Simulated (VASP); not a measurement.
Set up this calculation in VASP 6.6.1, as the native input.

```yaml
Task: single point
Functional: LDA
Potentials_or_basis: VASP PAW LDA potentials, release 64 (Au)
Cutoff: 500 eV
k_mesh: 7 × 7 × 15
Occupations: gaussian, width 0.1 eV
Spin: no spin polarisation
Dipole_correction: no
Further_INCAR_settings: ALGO = Normal; EDIFF = 1e-06; NBANDS = 30
```

The structure of Au lies in POSCAR:

```
Au
1.0
    5.2858850917      0.0000000000      0.1224813537
    0.0000000000      5.4182798822      0.0000000000
   -1.7081058700      0.0000000000      2.2709032172
Au
4
Direct
    0.0000000000      0.5000000000      0.0000000000
    0.5000000000      0.7500000000      0.0000000000
    0.0000000000      0.0000000000      0.0000000000
    0.5000000000      0.2500000000      0.0000000000
```

These files were run (other wordings do the same):

INCAR

```
SYSTEM = Au
  PREC = Accurate
  ENCUT = 500
  EDIFF = 1E-6
  ISMEAR = 0
  SIGMA = 0.1
  LREAL = .FALSE.
  LASPH = .TRUE.
  NELM = 120
  ALGO = Normal
  ISIF = 2
  LWAVE = .FALSE.
  LCHARG = .FALSE.
  NBANDS = 30
  GGA_COMPAT = .FALSE.
```

KPOINTS

```
Automatic mesh
0
G
  7 7 15
  0 0 0
```

Potentials or basis: VASP PAW LDA potentials, release 64 (Au).

Launch:

```sh
$ cat potpaw_LDA.64/Au/POTCAR > POTCAR
$ mpirun -np 1 vasp_std > vasp.out
```

It gave:

```json
{
  "Pressure": "2.3 GPa",
  "Band gap on the k mesh": "zero (bands 22 and 23 overlap by 4.12 eV)"
}
```

Caveat: the stress differs along the axes, from -2 to 8 GPa; spin-orbit coupling is left out, which moves the levels of the heavy elements.

Wall time 7.3 min on 1 thread of AMD EPYC 9755 128-Core Processor (shared host), peak memory 0.34 GiB.
